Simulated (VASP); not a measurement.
HCl, 24 atoms in the cell. The cell holds a disordered packing, 24 atoms: a = 8.197 Å, b = 8.197 Å, c = 8.197 Å, α = 90.00°, β = 90.00°, γ = 90.00°. 

- Program: VASP 6.6.1
- Task: single point
- Functional: PBEsol
- Potentials or basis: VASP PAW PBE potentials, release 64 (Cl, H)
- Cutoff: 400 eV
- k mesh: 1 × 1 × 1
- Occupations: fermi-dirac, width 0.02 eV
- Spin: no spin polarisation
- Dipole correction: no
- Further INCAR settings: ALGO = Normal; EDIFF = 1e-06; NBANDS = 66

Potentials or basis: VASP PAW PBE potentials, release 64 (Cl, H).

Run with:

```console
$ cat potpaw_PBE.64/Cl/POTCAR potpaw_PBE.64/H/POTCAR > POTCAR
$ mpirun -np 1 vasp_gam > vasp.out
```

Hardware: 1 thread of Intel Xeon 8481C, on a shared host.

Question: How long does it take, and how much memory?

Answer: It took 50 s on 1 thread of Intel Xeon 8481C, on a shared host, peak memory 0.37 GiB. Counts: scf iterations 16, k points 1.
